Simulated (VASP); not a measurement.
A run of VASP 6.6.1 is set up as follows.

The input INCAR:

```
SYSTEM = CdO
PREC     = Accurate       ! precision mode
ENCUT    = 600            ! plane-wave cutoff, eV
EDIFF    = 1E-6           ! SCF threshold, eV
ISMEAR   = -1             ! smearing method
SIGMA    = 0.05           ! smearing width, eV
LREAL    = .FALSE.        ! projectors in reciprocal space
LASPH    = .TRUE.         ! aspherical terms in the spheres
NELM     = 120            ! most SCF steps
ALGO     = Normal         ! electronic algorithm
ISIF     = 2              ! what is computed and relaxed
LWAVE    = .FALSE.        ! write WAVECAR
LCHARG   = .TRUE.         ! write CHGCAR
GGA      = RE             ! functional
IVDW     = 13             ! dispersion correction
LELF     = .TRUE.         ! ELF
LVHAR    = .TRUE.       
NBANDS   = 16             ! bands
GGA_COMPAT= .FALSE.
```

Contents of KPOINTS:

```
regular mesh
0
G
  10 10 10
  0 0 0
```

File POSCAR:

```
CdO
1.0
    0.0000000000      2.3337310685      2.3337310685
    2.3337310685      0.0000000000      2.3337310685
    2.3337310685      2.3337310685      0.0000000000
Cd O
1 1
Direct
    0.0000000000      0.0000000000      0.0000000000
    0.5000000000      0.5000000000      0.5000000000
```

Potentials or basis: VASP PAW PBE potentials, release 64 (Cd, O).

Launch:

```console
$ cat potpaw_PBE.64/Cd/POTCAR potpaw_PBE.64/O/POTCAR > POTCAR
$ mpirun -np 1 vasp_std > vasp.out
```

Problem. What does it give for the pressure?

Solution. 7.1 GPa.

Problem. What does it give for the dispersion energy per atom?

Solution. -0.601 eV.

Problem. What does it give for the band gap on the k mesh?

Solution. Zero (bands 9 and 10 overlap by 0.33 eV).

Caveat: the cell stands under pressure; semilocal functionals underestimate gaps, so a narrow gap can read as zero; the PAW data sets were made with another functional, which shifts forces and pressure a little.

Run time: the revPBE+D4 single point behind this (2 atoms in its input) took 19 s (wall time) on one MPI rank of AMD EPYC 9R14 (Zen 4). The host was shared with other jobs, which can slow a run.
